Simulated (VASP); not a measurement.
Here is a VASP 6.6.1 calculation.

INCAR

```
ALGO = Normal
EDIFF = 1E-7
EDIFFG = -0.01
ENCUT = 600
GGA = PE
GGA_COMPAT = F
IBRION = 2
ISIF = 4
ISMEAR = 0
LASPH = T
LCHARG = F
LREAL = F
LWAVE = F
NELM = 120
NELMIN = 4
NSW = 50
PREC = Accurate
SIGMA = 0.02
```

File KPOINTS:

```
k-points
0
Gamma
  6 6 4
```

POSCAR

```
BeZn2Te3
1.0
    4.2929283606      0.0000000000      0.0000000000
   -2.1464641803      3.7177850169      0.0000000000
    0.0000000000      0.0000000000     10.5368859672
Be Zn Te
1 2 3
Direct
    0.3333333333      0.6666666667      0.6672010720
    0.0000000000      0.0000000000      0.9940984091
    0.6666666667      0.3333333333      0.3413072695
    0.3333333333      0.6666666667      0.9017256106
    0.6666666667      0.3333333333      0.5970020000
    0.0000000000      0.0000000000      0.2486656388
```

Potentials or basis: VASP PAW PBE potentials, release 64 (Be, Zn, Te).

The run is started by

```console
$ cat potpaw_PBE.64/Be/POTCAR potpaw_PBE.64/Zn/POTCAR potpaw_PBE.64/Te/POTCAR > POTCAR
$ mpirun -np 1 vasp_std > vasp.out
```

Estimate the band gap on the k mesh.

1.47 eV.

Final structure:
```
Be Zn Te
1.0
     4.29383    0.00000    0.00000
    -2.14691    3.71857    0.00000
     0.00000    0.00000   10.53246
Be Zn Te
1 2 3
Direct
  0.33333 0.66667 0.66759
  0.00000 0.00000 0.99387
  0.66667 0.33333 0.34104
  0.33333 0.66667 0.90189
  0.66667 0.33333 0.59678
  0.00000 0.00000 0.24884
```

Caveat: spin-orbit coupling is left out, which moves the levels of the heavy elements. A k mesh can miss the band edges.

The PBE cell relaxation behind this (6 atoms in its input) took 13 min on one MPI rank of virtual AMD Turin. The host was shared with other jobs.
